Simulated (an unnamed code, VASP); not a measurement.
# Ge2Sb2Te5 in VASP and in the unnamed code

```
Te Sb Ge
1.0
     4.29406    0.00000    0.00000
    -2.14703    3.71877    0.00000
     0.00000    0.00000   17.10135
Te Sb Ge
5 2 2
Direct
  0.66667 0.33333 0.41989
  0.33333 0.66667 0.58011
  0.33333 0.66667 0.20154
  0.66667 0.33333 0.79846
  0.00000 0.00000 0.00000
  0.00000 0.00000 0.32007
  0.00000 0.00000 0.67993
  0.66667 0.33333 0.10290
  0.33333 0.66667 0.89711
```

Alike in both runs: task relaxation of cell and atoms; functional PBEsol; dispersion D4; k mesh 7 × 7 × 2; occupations fermi-dirac, width 0.05 eV; no spin polarisation.

|  | VASP | unnamed code |
| --- | --- | --- |
| version | VASP 6.6.1 | unnamed code |
| potentials or method | VASP PAW PBE potentials, release 64 (Te, Sb, Ge_d) | unnamed-code PAW |
| plane-wave cutoff (eV) | 600 | 420 |
| valence electrons in the cell | 68 | 138 |

The unnamed code gave:

* gap on the k mesh at the Fermi level, each at its own relaxed structure (eV): none
* relaxed volume (Å³/atom): 28.05
* relaxed length of the cell vector where the two differ most in proportion (Å): 4.185

Problem. What did VASP give for the same quantities?

Solution. gap on the k mesh at the Fermi level, each at its own relaxed structure (eV): none; relaxed volume (Å³/atom): 28.10; relaxed length of the cell vector where the two differ most in proportion (Å): 4.189.

VASP's potentials were made for PBE, not for PBEsol. A gap of «none» marks a metal or a gap that the smearing closes. VASP's potentials hold 68 valence electrons a cell and the unnamed code's 138, so a difference there can come from the potentials and not from the codes.

Neither program's run includes spin-orbit coupling. Noted on the unnamed code's run: the plane-wave basis is chosen anew once the cell has moved, so the energies of steps on either side of that aren't comparable.

Cost of the runs:

|  | VASP | unnamed code |
| --- | --- | --- |
| wall time | not given | 32 s |
| run on | 1 core | 4 threads |
| processor | Intel Xeon 6975P-C (Granite Rapids) | Arm Neoverse V2 |
| launch command | `mpirun -np 1 vasp_std > vasp.out` | `dft run input.yaml --threads 4 --pin off --max-ram 11264MiB --backend cpu --events-out ev --progress --plain --runs-dir out` |

Each run was timed once on a shared host, so it is rough. The unnamed code's time covers its whole relaxation, of 6 steps. The unnamed code was a development build. These times show the scale of the cost.
